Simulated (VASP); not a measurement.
Wanted: the native input for a VASP 6.6.1 run.

- Task: single point
- Functional: PBEsol
- Potentials or basis: VASP PAW PBE potentials, release 64 (Si, S)
- Cutoff: 500 eV
- k mesh: 6 × 6 × 6
- Occupations: gaussian, width 0.02 eV
- Spin: no spin polarisation
- Dipole correction: no
- Further INCAR settings: ALGO = Normal; EDIFF = 1e-06; NBANDS = 25

The structure of SiS2 lies in POSCAR:

```
SiS2
1.0
   -2.7847411986      2.7847411986      4.3234759879
    2.7847411986     -2.7847411986      4.3234759879
    2.7847411986      2.7847411986     -4.3234759879
Si S
2 4
Direct
    0.0000000000      0.0000000000      0.0000000000
    0.7500000000      0.2500000000      0.5000000000
    0.3750000000      0.3444765017      0.4694765017
    0.6555234983      0.1250000000      0.0305234983
    0.8750000000      0.9055234983      0.5305234983
    0.0944765017      0.6250000000      0.9694765017
```

One way to write it, as run:

INCAR

```
SYSTEM = SiS2
PREC = Accurate
ENCUT = 500
EDIFF = 1E-6
ISMEAR = 0
SIGMA = 0.02
LREAL = .FALSE.
LASPH = .TRUE.
NELM = 120
ALGO = Normal
ISIF = 2
LWAVE = .FALSE.
LCHARG = .TRUE.
GGA = PS
LELF = .TRUE.
LVHAR = .TRUE.
NBANDS = 25
GGA_COMPAT = .FALSE.
```

KPOINTS

```
Automatic mesh
0
G
  6 6 6
  0 0 0
```

Potentials or basis: VASP PAW PBE potentials, release 64 (Si, S).

The run is started by

```console
$ cat potpaw_PBE.64/Si/POTCAR potpaw_PBE.64/S/POTCAR > POTCAR
$ mpirun -np 1 vasp_std > vasp.out
```

It gave:

The pressure is -0.8 GPa and the largest force is 0.007 eV/Å. The band gap on the k mesh is 3.06 eV (least direct gap 3.18 eV).

Caveat: the PAW data sets were made with another functional, which shifts forces and pressure a little.

It took 3.9 min on 1 thread of AMD EPYC 7R13, on a shared host, peak memory 0.3 GiB.
